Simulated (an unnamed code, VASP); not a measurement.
## Nb2InSe: VASP beside the unnamed code

```
CELL_PARAMETERS angstrom
4.03385 0.00000 0.00000
-2.01692 3.49341 0.00000
0.00000 0.00000 6.01889
ATOMIC_POSITIONS crystal
Nb 0.66667 0.33333 0.73526
Nb 0.66667 0.33333 0.26474
In 0.00000 0.00000 0.00000
Se 0.33333 0.66667 0.50000
```

Change from the starting cell: species swapped into the Mn2SbAs type (P-6m2, No. 187).

Alike in both runs: task single point; functional PBE; k mesh 6 × 6 × 4; occupations gaussian, width 0.1 eV; no spin polarisation.

|  | VASP | unnamed code |
| --- | --- | --- |
| version | VASP 6.6.1 | unnamed code |
| potentials or method | VASP PAW PBE potentials, release 64 (Nb_sv, In_d, Se) | scalar-relativistic, plane waves, PAW |
| plane-wave cutoff (eV) | 520 | 420 |
| valence electrons in the cell | 45 | 55 |

The unnamed code gave:

| Quantity | Value |
| --- | --- |
| gap on the k mesh at the Fermi level (eV) | none |
| pressure (GPa) | -0.7 |
| traceless stress, the component that is largest in VASP (GPa) | 3.51 |
| rms of the force components (eV/Å) | 0.242 |

Q: Which values does VASP return?

A: gap on the k mesh at the Fermi level (eV): none; pressure (GPa): -0.8; traceless stress, the component that is largest in VASP (GPa): 3.50; rms of the force components (eV/Å): 0.244.

Atom by atom the forces differ by 0.002 eV/Å (rms over components). A gap of «none» marks a metal or a gap that the smearing closes. With one functional, cell and mesh, what is left measures potentials, basis and numerics. VASP's potentials hold 45 valence electrons a cell and the unnamed code's 55, so a difference there can come from the potentials and not from the codes.

Run times:

- unnamed code: 9.8 s of wall time on 1 thread of an Arm Neoverse N1, started by `dft run input.yaml --threads 1 --pin off --max-ram 2560MiB --backend cpu --events-out ev --progress --plain --runs-dir out`.

Each time is that of a single run on a host shared with other jobs, which can slow it. A run may also have computed things that aren't shown. The unnamed code was a development build.
